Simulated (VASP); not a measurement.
# BN (P6_3/mmc) in VASP: notebook

The runs below take BN through single point, with PBE+D3(BJ).

Everything below comes from runs of VASP 6.6.1. Logs are shortened: lines on timing, memory, paths and dates and some standing lists are left out, and cuts for length are marked.

## (1) The cell of the first run

Symmetry: P6_3/mmc, No. 194, hexagonal system. Conventional cell: a = 2.498 Å, b = 2.498 Å, c = 6.636 Å, α = 90.00°, β = 90.00°, γ = 120.00°. B (site symmetry -6m2) has 3 N at 1.44 Å within 1.9 Å. Within 1.9 Å of N (site symmetry -6m2) lie 3 B at 1.44 Å.

## (2) Single point, PBE+D3(BJ)

Contents of INCAR:

```
PREC = Accurate
ENCUT = 600
EDIFF = 1E-6
ISMEAR = 0
SIGMA = 0.02
LREAL = False
LASPH = True
NELM = 120
ALGO = Normal
ISIF = 2
LWAVE = False
LCHARG = False
GGA = PE
IVDW = 12
NBANDS = 16
GGA_COMPAT = False
```

Contents of KPOINTS:

```
regular mesh
0
Gamma
  9 9 4
```

Contents of POSCAR:

```
BN
1.0
    2.4982400000      0.0000000000      0.0000000000
   -1.2491200000      2.1635393048      0.0000000000
    0.0000000000      0.0000000000      6.6357000000
B N
2 2
Direct
    0.3333333333      0.6666666667      0.2500000000
    0.6666666667      0.3333333333      0.7500000000
    0.3333333333      0.6666666667      0.7500000000
    0.6666666667      0.3333333333      0.2500000000
```

Potentials or basis: VASP PAW PBE potentials, release 64 (B, N).

On the command line:

```
$ cat potpaw_PBE.64/B/POTCAR potpaw_PBE.64/N/POTCAR > POTCAR
$ mpirun -np 1 vasp_std > vasp.out
```

OUTCAR:

```text
PREC = Accurate
   ENCUT = 600
   EDIFF = 1E-6
   ISMEAR = 0
   LREAL = False
   LASPH = True
   NELM = 120
   ISIF = 2
   GGA = PE
   IVDW = 12
 IVDW          = 12

 ion  position               nearest neighbor table
   1  0.333  0.667  0.250-   4 1.44   4 1.44   4 1.44
   2  0.667  0.333  0.750-   3 1.44   3 1.44   3 1.44
   3  0.333  0.667  0.750-   2 1.44   2 1.44   2 1.44
   4  0.667  0.333  0.250-   1 1.44   1 1.44   1 1.44

  LATTYP: Found a hexagonal cell.
 ALAT       =     2.4982400000
 C/A-ratio  =     2.6561499296

  Lattice vectors:

 A1 = (   2.4982400000,   0.0000000000,   0.0000000000)
 A2 = (  -1.2491200000,   2.1635393048,   0.0000000000)
 A3 = (   0.0000000000,   0.0000000000,   6.6357000000)

Analysis of symmetry for initial positions (statically):
=====================================================================
 Subroutine PRICEL returns:
 Original cell was already a primitive cell.

 Routine SETGRP: Setting up the symmetry group for a
 hexagonal supercell.

 Subroutine GETGRP returns: Found 24 space group operations
 (whereof 12 operations were pure point group operations)
 out of a pool of 24 trial point group operations.

The static configuration has the point symmetry D_3d.
 The point group associated with its full space group is D_6h.

Analysis of symmetry for dynamics (positions and initial velocities):
=====================================================================
 Subroutine PRICEL returns:
 Original cell was already a primitive cell.

 Routine SETGRP: Setting up the symmetry group for a
 hexagonal supercell.

 Subroutine GETGRP returns: Found 24 space group operations
 (whereof 12 operations were pure point group operations)
 out of a pool of 24 trial point group operations.

The dynamic configuration has the point symmetry D_3d.
 The point group associated with its full space group is D_6h.

 Subroutine INISYM returns: Found 24 space group operations
 (whereof 12 operations are pure point group operations),
 and found     1 'primitive' translations

----------------------------------------------------------------------------------------

                                     Primitive cell

  volume of cell :      35.8662

  direct lattice vectors                    reciprocal lattice vectors
     2.498240000  0.000000000  0.000000000     0.400281798  0.231102804  0.000000000
    -1.249120000  2.163539305  0.000000000     0.000000000  0.462205608  0.000000000
     0.000000000  0.000000000  6.635700000     0.000000000  0.000000000  0.150700002

  length of vectors
     2.498240000  2.498240000  6.635700000     0.462205608  0.462205608  0.150700002

  position of ions in fractional coordinates (direct lattice)
     0.333333333  0.666666667  0.250000000
     0.666666667  0.333333333  0.750000000
     0.333333333  0.666666667  0.750000000
     0.666666667  0.333333333  0.250000000

  ion indices of the primitive-cell ions
   primitive index   ion index
                 1           1
                 2           2
                 3           3
                 4           4

----------------------------------------------------------------------------------------

 KPOINTS: regular mesh

Automatic generation of k-mesh.
 Grid dimensions read from file:
 generate k-points for:    9    9    4

 Generating k-lattice:

  Cartesian coordinates                     Fractional coordinates (reciprocal lattice)
     0.044475755  0.025678089  0.000000000     0.111111111 -0.000000000  0.000000000
     0.000000000  0.051356179  0.000000000     0.000000000  0.111111111  0.000000000
     0.000000000  0.000000000  0.037675000     0.000000000  0.000000000  0.250000000

  Length of vectors
     0.051356179  0.051356179  0.037675000

  Shift w.r.t. Gamma in fractional coordinates (k-lattice)
     0.000000000  0.000000000  0.000000000

 Subroutine IBZKPT returns following result:
 ===========================================

 Found     36 irreducible k-points:

 Following reciprocal coordinates:
            Coordinates               Weight
  0.000000  0.000000  0.000000      1.000000
  0.111111  0.000000  0.000000      6.000000
  0.222222  0.000000  0.000000      6.000000
  0.333333  0.000000  0.000000      6.000000
  0.444444  0.000000  0.000000      6.000000
  0.111111  0.111111  0.000000      6.000000
[... 16 lines left out ...]
  0.333333  0.222222  0.250000     24.000000
  0.333333  0.333333  0.250000      4.000000
 [... further k-points ...]
   k-points           NKPTS =     36   k-points in BZ     NKDIM =     36   number of bands    NBANDS=     16
   number of dos      NEDOS =    301   number of ions     NIONS =      4
   total plane-waves  NPLWV =  21600
   dimension x,y,z NGX =    20 NGY =   20 NGZ =   54
   dimension x,y,z NGXF=    40 NGYF=   40 NGZF=  108
   ions per type =               2   2
   NGX,Y,Z   is equivalent  to a cutoff of  13.31, 13.31, 13.53 a.u.
   NGXF,Y,Z  is equivalent  to a cutoff of  26.62, 26.62, 27.06 a.u.
 SYSTEM =  unknown system
   PREC   = accura    normal or accurate (medium, high low for compatibility)
   ISTART =      0    job   : 0-new  1-cont  2-samecut
   ICHARG =      2    charge: 1-file 2-atom 10-const
   ISPIN  =      1    spin polarized calculation?
   LNONCOLLINEAR =      F non collinear calculations
   LSORBIT =      F    spin-orbit coupling
   LASPH  =      T    aspherical Exc in radial PAW
   ENCUT  =  600.0 eV  44.10 Ry    6.64 a.u.   4.99  4.99 13.25*2*pi/ulx,y,z
   NELM   =    120;   NELMIN=  2; NELMDL= -5     # of ELM steps
   EDIFF  = 0.1E-05   stopping-criterion for ELM
   LREAL  =      F    real-space projection
   EDIFFG = 0.1E-04   stopping-criterion for IOM
   NSW    =      0    number of steps for IOM
   IBRION =     -1    ionic relax: 0-MD 1-quasi-New 2-CG
   NFREE  =      0    steps in history (QN), initial steepest desc. (CG)
   ISIF   =      2    stress and relaxation
   ISYM   =      2    0-nonsym 1-usesym 2-fastsym
   POTIM  = 0.5000    time-step for ionic-motion
   TEBEG  =    0.0;   TEEND  =   0.0 temperature during run
   PSTRESS=    0.0 pullay stress
   NELECT =      16.0000    total number of electrons
   NUPDOWN=      -1.0000    fix difference up-down
   EMIN   =  10.00;   EMAX   =-10.00  energy-range for DOS
   EFERMI =   0.00;   METHOD = LEGACY
   ISMEAR =     0;   SIGMA  =   0.02  broadening in eV -4-tet -1-fermi 0-gaus
   EFERMI_NEDOS =   21; number of points for ismear=-14 and -15
   IALGO  =     38    algorithm
   IMIX   =      4    mixing-type and parameters
     AMIX     =   0.40;   BMIX     =  1.00
     AMIX_MAG =   1.60;   BMIX_MAG =  1.00
  volume/ion in A,a.u.               =       8.97        60.51
  Fermi-wavevector in a.u.,A,eV,Ry     =   1.250891  2.363842 21.289433  1.564729
  Thomas-Fermi vector in A             =   2.384864
   LORBIT       =      0    0 simple, 1 ext, 2 COOP (PROOUT), +10 PAW based schemes
   GGA     = PE    functional components
   LHFCALC =     F    Hartree Fock is set to
   AEXX    =    0.0000 exact exchange contribution
   IVDW    =    12    specifies the selected vdW correction
   LEPSILON=     F    determine dielectric tensor
   LRPA    =     F    only Hartree local field effects (RPA)
 non-spin polarized calculation
 Gauss-broadening in eV      SIGMA  =   0.02
  energy-cutoff  :      600.00
  volume of cell :       35.87
 maximum number of plane-waves:      1224
 NGX is ok and might be reduce to    20

 number of electron      15.9999998 magnetization

 Free energy of the ion-electron system (eV)
  ---------------------------------------------------
  ext. energy  EPLUGINS =         0.00000000
  ---------------------------------------------------
  free energy    TOTEN  =       -35.15342517 eV

  energy without entropy =      -35.15342517  energy(sigma->0) =      -35.15342517

 E-fermi :   2.4630     XC(G=0): -10.0889

 val. band max:        2.3077617932   @ k =   0.3333   0.3333   0.5000
 cond. band min:       6.7140173341   @ k =   0.4444   0.1111   0.0000
 fundamental gap:      4.4062555409
 Fermi energy:         2.4630405292

 k-point     1 :       0.0000    0.0000    0.0000
  band No.  band energies     occupation
      1     -15.5323      2.00000
      2     -15.2373      2.00000
      3      -3.9427      2.00000
      4      -1.8145      2.00000
      5       0.9858      2.00000
      6       0.9858      2.00000
[... 8 lines left out ...]
     15      14.6584      0.00000
     16      15.4187      0.00000

 k-point     2 :       0.1111    0.0000    0.0000
  band No.  band energies     occupation
      1     -15.2901      2.00000
      2     -15.0033      2.00000
      3      -3.6097      2.00000
      4      -1.5160      2.00000
      5       0.0240      2.00000
      6       0.0568      2.00000
[... 8 lines left out ...]
     15      15.0743      0.00000
     16      15.4628      0.00000

 k-point     3 :       0.2222    0.0000    0.0000
  band No.  band energies     occupation
      1     -14.5883      2.00000
      2     -14.3271      2.00000
      3      -2.6343      2.00000
      4      -2.1831      2.00000
      5      -2.1300      2.00000
      6      -0.6553      2.00000
[... 8 lines left out ...]
     15      17.6115      0.00000
     16      17.7245      0.00000

 k-point     4 :       0.3333    0.0000    0.0000
  band No.  band energies     occupation
      1     -13.5351      2.00000
      2     -13.3235      2.00000
      3      -4.6015      2.00000
      4      -4.5205      2.00000
      5      -1.2868      2.00000
      6      -1.2255      2.00000
[... 8 lines left out ...]
     15      18.1208      0.00000
     16      20.9791      0.00000
[... 324 lines left out ...]
 k-point    22 :       0.2222    0.2222    0.2500
  band No.  band energies     occupation
      1     -12.9393      2.00000
      2     -12.8112      2.00000
      3      -4.7533      2.00000
      4      -4.7464      2.00000
      5      -2.9570      2.00000
      6      -2.9185      2.00000
[... 8 lines left out ...]
     15      16.8684      0.00000
     16      18.2218      0.00000

 k-point    23 :       0.3333    0.2222    0.2500
  band No.  band energies     occupation
      1     -12.0554      2.00000
      2     -11.9929      2.00000
      3      -5.8808      2.00000
      4      -5.8233      2.00000
      5      -3.8234      2.00000
      6      -3.7757      2.00000
[... 8 lines left out ...]
     15      17.9370      0.00000
     16      19.2833      0.00000

 k-point    24 :       0.3333    0.3333    0.2500
  band No.  band energies     occupation
      1     -11.6879      2.00000
      2     -11.6879      2.00000
      3      -5.6799      2.00000
      4      -5.5665      2.00000
      5      -4.8472      2.00000
      6      -4.8472      2.00000
[... 8 lines left out ...]
     15      19.4864      0.00000
     16      20.2282      0.00000

 [... further k-points ...]

------------------------ aborting loop because EDIFF is reached ----------------------------------------

 Edisp (eV)   -0.56768

 E8    (eV) :    -0.1663

  FORCE on cell =-STRESS in cart. coord.  units (eV):
  Direction    XX          YY          ZZ          XY          YZ          ZX
  --------------------------------------------------------------------------------------
  -------------------------------------------------------------------------------------
  Total       0.79665     0.79665    -0.07690     0.00000    -0.00000     0.00000
  in kB      35.58712    35.58712    -3.43532     0.00000    -0.00000     0.00000
  external pressure =       22.58 kB  Pullay stress =        0.00 kB

 VOLUME and BASIS-vectors are now :
 -----------------------------------------------------------------------------
  energy-cutoff  :      600.00
  volume of cell :       35.87
      direct lattice vectors                 reciprocal lattice vectors
     2.498240000  0.000000000  0.000000000     0.400281798  0.231102804  0.000000000
    -1.249120000  2.163539305  0.000000000     0.000000000  0.462205608  0.000000000
     0.000000000  0.000000000  6.635700000     0.000000000  0.000000000  0.150700002

 POSITION                                       TOTAL-FORCE (eV/Angst)
 -----------------------------------------------------------------------------------
     -0.00000      1.44236      1.65892         0.000000     -0.000000      0.000000
      1.24912      0.72118      4.97677        -0.000000      0.000000      0.000000
     -0.00000      1.44236      4.97677        -0.000000      0.000000      0.000000
      1.24912      0.72118      1.65892         0.000000     -0.000000      0.000000
 -----------------------------------------------------------------------------------
    total drift:                                0.000000     -0.000000      0.000000

  FREE ENERGIE OF THE ION-ELECTRON SYSTEM (eV)
  ---------------------------------------------------
  free  energy   TOTEN  =       -35.7211044268 eV

  energy  without entropy=      -35.7211044268  energy(sigma->0) =      -35.72110443
```

Run time: 31 s. Hardware: 1 thread of Intel Xeon 8481C, shared host; peak memory 0.17 GiB.

What came out:

| Quantity | Value |
| --- | --- |
| Free energy | -35.7211 eV |
| Pressure | 2.3 GPa |
| Band gap on the k mesh | 4.41 eV (least direct gap 4.66 eV) |
| Dispersion energy per atom | -0.142 eV |

A k mesh can miss the band edges. As with any semilocal functional, this PBE gap is likely too small.

## (3) Single point, PBE+D3(BJ)

Contents of INCAR:

```
PREC = Accurate
ENCUT = 600
EDIFF = 1E-6
ISMEAR = 0
SIGMA = 0.02
LREAL = F
LASPH = T
NELM = 120
ALGO = Normal
ISIF = 2
LWAVE = F
LCHARG = F
GGA = PE
IVDW = 12
NBANDS = 16
GGA_COMPAT = F
```

Contents of KPOINTS:

```
regular mesh
0
Gamma
  6 6 2
```

POSCAR is that of step 2.

Potentials or basis: VASP PAW PBE potentials, release 64 (B, N).

On the command line:

```
$ cat potpaw_PBE.64/B/POTCAR potpaw_PBE.64/N/POTCAR > POTCAR
$ mpirun -np 1 vasp_std > vasp.out
```

It took 8.1 s on 1 thread of Intel Xeon (Emerald Rapids), shared host; peak memory 0.16 GiB.

The run converged. Its results:

| Item | Value |
| --- | --- |
| Free energy | -35.7196 eV |
| Pressure | 2.3 GPa |
| Band gap on the k mesh | 4.29 eV (least direct gap 4.66 eV) |
| Dispersion energy per atom | -0.142 eV |

Stress tensor (GPa, compression positive):
```
 3.53  0.00  0.00
 0.00  3.53  0.00
 0.00  0.00 -0.30
```

Levels at points of the mesh, in eV from the valence-band top:
| k point | band 4 | band 5 | band 6 | band 7 | band 8 | band 9 | band 10 | band 11 | band 12 | band 13 |
| --- | --- | --- | --- | --- | --- | --- | --- | --- | --- | --- |
| (0.00, 0.00, 0.00) | -4.12 | -1.32 | -1.32 | -1.28 | -1.28 | 5.27 | 10.35 | 11.61 | 11.61 | 11.73 |
| (0.50, 0.00, 0.00) | -8.86 | -4.15 | -4.09 | -1.45 | -0.43 | 4.29 | 5.66 | 9.60 | 10.03 | 12.75 |
| (0.00, 0.00, 0.50) | -5.31 | -1.30 | -1.30 | -1.30 | -1.30 | 7.65 | 7.65 | 11.67 | 11.67 | 11.67 |
| (0.50, 0.00, 0.50) | -8.90 | -4.12 | -4.12 | -0.92 | -0.92 | 4.75 | 4.75 | 9.99 | 9.99 | 13.64 |

Caveat: the k points lie up to 0.48 Å⁻¹ apart.

(Continued in part 2 of 2.)
